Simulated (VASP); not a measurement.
# LiB2 (Ima2) in VASP: relaxation of cell and atoms with PBE

Aim: the relaxation of cell and atoms of LiB2 with PBE.

Everything below comes from runs of VASP 6.6.1. Logs are shortened: lines on timing, memory, paths and dates and some standing lists are left out, and cuts for length are marked.

**1. The cell of the first run**

The structure is orthorhombic, space group Ima2 (No. 46). The conventional cell has a = 7.214 Å, b = 4.876 Å, c = 3.396 Å, α = 90.00°, β = 90.00°, γ = 90.00°. Li (site symmetry m) has 2 Li at 1.90 Å and 8 B at 2.38 to 2.61 Å within 2.7 Å. B (site symmetry 1) has 3 B at 1.70 to 1.88 Å and 1 Li at 2.38 Å within 2.4 Å.

The cell was generated, and may not be a known phase.

**2. Relaxation of cell and atoms, PBE**

File INCAR:

```
SYSTEM = LiB2
  ALGO = Normal
  EDIFF = 1E-6
  EDIFFG = -0.04
  ENCUT = 600
  GGA = PE
  IBRION = 2
  ISIF = 3
  ISMEAR = 0
  LASPH = .TRUE.
  LCHARG = .FALSE.
  LREAL = .FALSE.
  LWAVE = .FALSE.
  NELM = 80
  NSW = 90
  PREC = Accurate
  SIGMA = 0.1
```

File KPOINTS:

```
k-points
0
G
  6 6 6
  0 0 0
```

File POSCAR:

```
LiB2
1.0
   -3.6068807576      2.4381142880      1.6979001046
    3.6068807576     -2.4381142880      1.6979001046
    3.6068807576      2.4381142880     -1.6979001046
Li B
2 4
Direct
    0.4851379828      0.0734253219      0.9117126609
    0.1617126609      0.5734253219      0.0882873391
    0.7014581775      0.5000000000      0.4652084892
    0.7014581775      0.7362496884      0.7014581775
    0.0347915108      0.0000000000      0.2985418225
    0.0347915108      0.2362496884      0.5347915108
```

Potentials or basis: VASP PAW PBE potentials, release 64 (Li_sv, B).

Launch:

```sh
cat potpaw_PBE.64/Li_sv/POTCAR potpaw_PBE.64/B/POTCAR > POTCAR
mpirun -np 1 vasp_std > vasp.out
```

OUTCAR:

```text
SYSTEM = LiB2
   EDIFF = 1E-6
   EDIFFG = -0.04
   ENCUT = 600
   GGA = PE
   IBRION = 2
   ISIF = 3
   ISMEAR = 0
   LASPH = .TRUE.
   LREAL = .FALSE.
   NELM = 80
   NSW = 90
   PREC = Accurate

 ion  position               nearest neighbor table
   1  0.485  0.073  0.912-   2 1.90   2 1.90   3 2.38   4 2.38
   2  0.162  0.573  0.088-   1 1.90   1 1.90   6 2.38   5 2.38
   3  0.701  0.500  0.465-   4 1.70   5 1.88   5 1.88   1 2.38
   4  0.701  0.736  0.701-   3 1.70   6 1.88   6 1.88   1 2.38
   5  0.035  0.000  0.299-   6 1.70   3 1.88   3 1.88   2 2.38
   6  0.035  0.236  0.535-   5 1.70   4 1.88   4 1.88   2 2.38

  LATTYP: Found a body centered orthorhombic cell.
 ALAT       =     3.3958002092
 B/A-ratio  =     1.4359586182
 C/A-ratio  =     2.1243185908

  Lattice vectors:

 A1 = (  -3.6068807576,   2.4381142880,  -1.6979001046)
 A2 = (  -3.6068807576,  -2.4381142880,   1.6979001046)
 A3 = (   3.6068807576,   2.4381142880,   1.6979001046)

Analysis of symmetry for initial positions (statically):
=====================================================================
 Subroutine PRICEL returns:
 Original cell was already a primitive cell.

 Routine SETGRP: Setting up the symmetry group for a
 body centered orthorhombic supercell.

 Subroutine GETGRP returns: Found  4 space group operations
 (whereof  2 operations were pure point group operations)
 out of a pool of  8 trial point group operations.

The static configuration has the point symmetry C_2 .
 The point group associated with its full space group is C_2v.

Analysis of symmetry for dynamics (positions and initial velocities):
=====================================================================
 Subroutine PRICEL returns:
 Original cell was already a primitive cell.

 Routine SETGRP: Setting up the symmetry group for a
 body centered orthorhombic supercell.

 Subroutine GETGRP returns: Found  4 space group operations
 (whereof  2 operations were pure point group operations)
 out of a pool of  8 trial point group operations.

The dynamic configuration has the point symmetry C_2 .
 The point group associated with its full space group is C_2v.

 Subroutine INISYM returns: Found  4 space group operations
 (whereof  2 operations are pure point group operations),
 and found     1 'primitive' translations

----------------------------------------------------------------------------------------

                                     Primitive cell

  volume of cell :      59.7252

  direct lattice vectors                    reciprocal lattice vectors
    -3.606880758  2.438114288  1.697900105     0.000000000  0.205076523  0.294481400
     3.606880758 -2.438114288  1.697900105     0.138623934  0.000000000  0.294481400
     3.606880758  2.438114288 -1.697900105     0.138623934  0.205076523  0.000000000

  length of vectors
     4.672992066  4.672992066  4.672992066     0.358853278  0.325477941  0.247533786

  position of ions in fractional coordinates (direct lattice)
     0.485137983  0.073425322  0.911712661
     0.161712661  0.573425322  0.088287339
     0.701458178  0.500000000  0.465208489
     0.701458178  0.736249688  0.701458178
     0.034791511  0.000000000  0.298541822
     0.034791511  0.236249688  0.534791511

  ion indices of the primitive-cell ions
   primitive index   ion index
                 1           1
                 2           2
                 3           3
                 4           4
                 5           5
                 6           6

----------------------------------------------------------------------------------------

 KPOINTS: k-points

Automatic generation of k-mesh.
 Grid dimensions read from file:
 generate k-points for:    6    6    6

 Generating k-lattice:

  Cartesian coordinates                     Fractional coordinates (reciprocal lattice)
     0.000000000  0.034179420  0.049080233     0.166666667  0.000000000 -0.000000000
     0.023103989  0.000000000  0.049080233     0.000000000  0.166666667  0.000000000
     0.023103989  0.034179420  0.000000000    -0.000000000  0.000000000  0.166666667

  Length of vectors
     0.059808880  0.054246323  0.041255631

  Shift w.r.t. Gamma in fractional coordinates (k-lattice)
     0.000000000  0.000000000  0.000000000

 Subroutine IBZKPT returns following result:
 ===========================================

 Found     46 irreducible k-points:

 Following reciprocal coordinates:
            Coordinates               Weight
  0.000000  0.000000  0.000000      1.000000
  0.166667 -0.000000  0.000000      4.000000
  0.333333 -0.000000  0.000000      4.000000
  0.500000  0.000000  0.000000      2.000000
  0.000000  0.166667  0.000000      4.000000
  0.166667  0.166667  0.000000      8.000000
[... 16 lines left out ...]
 -0.166667  0.166667  0.166667      2.000000
  0.166667  0.333333  0.166667      4.000000
 [... further k-points ...]
   k-points           NKPTS =     46   k-points in BZ     NKDIM =     46   number of bands    NBANDS=     13
   number of dos      NEDOS =    301   number of ions     NIONS =      6
   total plane-waves  NPLWV =  64000
   dimension x,y,z NGX =    40 NGY =   40 NGZ =   40
   dimension x,y,z NGXF=    80 NGYF=   80 NGZF=   80
   ions per type =               2   4
   NGX,Y,Z   is equivalent  to a cutoff of  14.23, 14.23, 14.23 a.u.
   NGXF,Y,Z  is equivalent  to a cutoff of  28.46, 28.46, 28.46 a.u.
 SYSTEM =  LiB2
   PREC   = accura    normal or accurate (medium, high low for compatibility)
   ISTART =      0    job   : 0-new  1-cont  2-samecut
   ICHARG =      2    charge: 1-file 2-atom 10-const
   ISPIN  =      1    spin polarized calculation?
   LNONCOLLINEAR =      F non collinear calculations
   LSORBIT =      F    spin-orbit coupling
   LASPH  =      T    aspherical Exc in radial PAW
   ENCUT  =  600.0 eV  44.10 Ry    6.64 a.u.   9.33  9.33  9.33*2*pi/ulx,y,z
   NELM   =     80;   NELMIN=  2; NELMDL= -5     # of ELM steps
   EDIFF  = 0.1E-05   stopping-criterion for ELM
   LREAL  =      F    real-space projection
   EDIFFG = -.4E-01   stopping-criterion for IOM
   NSW    =     90    number of steps for IOM
   IBRION =      2    ionic relax: 0-MD 1-quasi-New 2-CG
   NFREE  =      1    steps in history (QN), initial steepest desc. (CG)
   ISIF   =      3    stress and relaxation
   ISYM   =      2    0-nonsym 1-usesym 2-fastsym
   POTIM  = 0.5000    time-step for ionic-motion
   TEBEG  =    0.0;   TEEND  =   0.0 temperature during run
   PSTRESS=    0.0 pullay stress
   NELECT =      18.0000    total number of electrons
   NUPDOWN=      -1.0000    fix difference up-down
   EMIN   =  10.00;   EMAX   =-10.00  energy-range for DOS
   EFERMI =   0.00;   METHOD = LEGACY
   ISMEAR =     0;   SIGMA  =   0.10  broadening in eV -4-tet -1-fermi 0-gaus
   EFERMI_NEDOS =   21; number of points for ismear=-14 and -15
   IALGO  =     38    algorithm
   IMIX   =      4    mixing-type and parameters
     AMIX     =   0.40;   BMIX     =  1.00
     AMIX_MAG =   1.60;   BMIX_MAG =  1.00
  volume/ion in A,a.u.               =       9.95        67.17
  Fermi-wavevector in a.u.,A,eV,Ry     =   1.097606  2.074174 16.391458  1.204738
  Thomas-Fermi vector in A             =   2.233969
   LORBIT       =      0    0 simple, 1 ext, 2 COOP (PROOUT), +10 PAW based schemes
   GGA     = PE    functional components
   LHFCALC =     F    Hartree Fock is set to
   AEXX    =    0.0000 exact exchange contribution
   IVDW    =     0    specifies the selected vdW correction
   LEPSILON=     F    determine dielectric tensor
   LRPA    =     F    only Hartree local field effects (RPA)
 conjugate gradient relaxation of ions
 non-spin polarized calculation
 Gauss-broadening in eV      SIGMA  =   0.10
  energy-cutoff  :      600.00
  volume of cell :       59.73
 maximum number of plane-waves:      2025
 NGX is ok and might be reduce to    40

--------------------------------------- Ionic step        1  -------------------------------------------

 number of electron      18.0000000 magnetization

 Free energy of the ion-electron system (eV)
  ---------------------------------------------------
  ext. energy  EPLUGINS =         0.00000000
  ---------------------------------------------------
  free energy    TOTEN  =       -26.19843214 eV

  energy without entropy =      -26.18167302  energy(sigma->0) =      -26.19005258

 E-fermi :   3.6193     XC(G=0):  -9.9226

 val. band max:        3.6192092485   @ k =  -0.3333   0.5000   0.1667
 cond. band min:       3.6625152916   @ k =  -0.3333   0.5000   0.3333
 fundamental gap:      0.0433060431
 Fermi energy:         3.6192551455

 k-point     1 :       0.0000    0.0000    0.0000
  band No.  band energies     occupation
      1     -43.7611      2.00000
      2     -43.2997      2.00000
      3      -8.7499      2.00000
      4      -1.1566      2.00000
      5      -1.1529      2.00000
      6      -0.9128      2.00000
      7       0.2501      2.00000
      8       1.3916      2.00000
      9       3.5636      1.56835
     10       3.8784      0.00025
     11       4.3309      0.00000
     12       5.1326      0.00000
     13       8.3843      0.00000
[... 481 lines left out ...]
  FREE ENERGIE OF THE ION-ELECTRON SYSTEM (eV)
  ---------------------------------------------------
  free  energy   TOTEN  =       -28.6047097574 eV

  energy  without entropy=      -28.5916873551  energy(sigma->0) =      -28.59819856

[... ionic steps 4 to 16 ...]

--------------------------------------- Ionic step       17  -------------------------------------------

 number of electron      18.0000001 magnetization

------------------------ aborting loop because EDIFF is reached ----------------------------------------

  FORCE on cell =-STRESS in cart. coord.  units (eV):
  Direction    XX          YY          ZZ          XY          YZ          ZX
  --------------------------------------------------------------------------------------
  -------------------------------------------------------------------------------------
  Total        0.2580884      0.1402854      0.1228236      0.0000000      0.0000000      0.0000000
  in kB        9.4245125      5.1227479      4.4851020      0.0000000      0.0000000      0.0000000
  external PRESSURE =       6.3441208 kB  Pullay stress =       0.0000000 kB
[... 65 lines left out ...]
  energy  without entropy=      -30.2823802855  energy(sigma->0) =      -30.28627133

--------------------------------------- Ionic step       19  -------------------------------------------

 number of electron      18.0000000 magnetization

 Free energy of the ion-electron system (eV)
  ---------------------------------------------------
  ext. energy  EPLUGINS =         0.00000000
  ---------------------------------------------------
  free energy    TOTEN  =       -30.29197781 eV

  energy without entropy =      -30.28472338  energy(sigma->0) =      -30.28835060

 E-fermi :   5.3563     XC(G=0): -11.1933

 val. band max:        5.3497653764   @ k =  -0.1667   0.1667  -0.0000
 cond. band min:       5.3879496347   @ k =  -0.3333   0.5000   0.1667
 fundamental gap:      0.0381842584
 Fermi energy:         5.3562892013

 k-point     1 :       0.0000    0.0000    0.0000
  band No.  band energies     occupation
      1     -39.6435      2.00000
      2     -39.5806      2.00000
      3      -7.1330      2.00000
      4      -0.6967      2.00000
      5      -0.3528      2.00000
      6       0.9661      2.00000
      7       4.0540      2.00000
      8       4.4674      2.00000
      9       4.6679      2.00000
     10       5.6946      0.00000
     11       8.0705      0.00000
     12      10.0479      0.00000
     13      10.2688      0.00000
[... 401 lines left out ...]
  FREE ENERGIE OF THE ION-ELECTRON SYSTEM (eV)
  ---------------------------------------------------
  free  energy   TOTEN  =       -30.2919778117 eV

  energy  without entropy=      -30.2847233794  energy(sigma->0) =      -30.28835060

 reached required accuracy - stopping structural energy minimisation
```

Run time: 9.1 min. Hardware: 1 thread of Intel Xeon (Emerald Rapids), shared host; peak memory 0.26 GiB.

Results:

| Quantity | Value |
| --- | --- |
| Free energy | -30.2920 eV |
| Relaxed volume | 7.39 Å³/atom |
| Relaxed cell | a = 4.092 Å, b = 4.092 Å, c = 4.092 Å, α = 98.06°, β = 98.32°, γ = 135.64° |
| Space group after relaxing (to 0.1 Å) | Imma (No. 74) |
| Energy gained by relaxing | 682.3 meV/atom |
| Ionic steps | 19 |
| Pressure after relaxing | -0.1 GPa |
| Largest force after relaxing | 0.013 eV/Å |
| Band gap on the k mesh | zero (bands 9 and 10 overlap by 3.32 eV) |

Forces in eV/Å, atoms in the order of the input:
```
Li   0.000 -0.001  0.002
Li   0.000  0.001  0.002
B    0.012 -0.002 -0.001
B   -0.012 -0.002 -0.001
B    0.012  0.002 -0.001
B   -0.012  0.002 -0.001
```

Stress tensor (GPa, compression positive):
```
-0.11  0.00  0.00
 0.00 -0.57  0.00
 0.00  0.00  0.32
```

The path:
```
step  energy change (eV)  largest force (eV/Å)  pressure (GPa)  volume (Å³)
   1              0.0000                1.8507          -11.80        59.73
   2             -1.2980                1.6001          -10.62        53.60
   3             -2.4063                0.8088           17.26        42.04
   4             -2.9993                1.0343           17.14        41.63
   5             -3.0203                1.4930           18.08        41.53
   6             -3.6193                0.5575            1.98        44.66
   7             -3.7236                0.2490           -5.19        46.56
   8             -3.7255                0.2489           -6.01        46.81
   9             -3.8495                0.2143           -4.50        46.06
  10             -4.0558                0.2176            1.94        43.66
  11             -4.0567                0.2114            1.28        43.86
  12             -4.0568                0.2135            1.48        43.80
  13             -4.0689                0.1561           -0.34        44.16
  14             -4.0706                0.1258           -1.33        44.36
  15             -4.0791                0.0832           -0.25        44.04
  16             -4.0816                0.1171            0.86        43.74
  17             -4.0881                0.0750            0.63        43.88
  18             -4.0917                0.0725            0.33        44.09
  19             -4.0935                0.0127           -0.12        44.37
```

Final structure:
```yaml
crystal:
  lattice:
    - [-2.68300, 2.67606, 1.54482]
    - [2.68300, -2.67606, 1.54482]
    - [2.68300, 2.67606, -1.54482]
  atoms:
    - { symbol: Li, position: [0.40096, 0.10315, 0.79781] }
    - { symbol: Li, position: [0.30534, 0.60315, 0.20219] }
    - { symbol: B, position: [0.68711, 0.40209, 0.38267] }
    - { symbol: B, position: [0.68711, 0.80443, 0.78501] }
    - { symbol: B, position: [0.01942, 0.90209, 0.21499] }
    - { symbol: B, position: [0.01942, 0.30443, 0.61733] }
```

Levels at points of the mesh, in eV from the Fermi level:
```tsv
k point	band 7	band 8	band 9	band 10	band 11	band 12
(0.00, 0.00, 0.00)	-1.30	-0.89	-0.69	0.34	2.71	4.69
(0.50, 0.00, 0.00)	-3.97	-3.56	-0.84	0.08	3.87	5.69
(0.00, 0.50, 0.00)	-3.86	-3.86	-0.42	-0.42	4.33	4.33
(0.50, 0.50, 0.00)	-1.90	-1.89	-0.56	0.09	3.82	5.24
(0.50, 0.50, 0.50)	-3.15	1.34	1.58	3.81	5.98	6.16
```

Caveat: the cutoff is under 1.25 times the usual one of these potentials, so pressure, stress and relaxed cells hold a basis-set (Pulay) error; the volume moved by over 15 % at a fixed basis, so the end points are rough.

The gap in the log of VASP goes by the Fermi energy; the results here count the filled bands.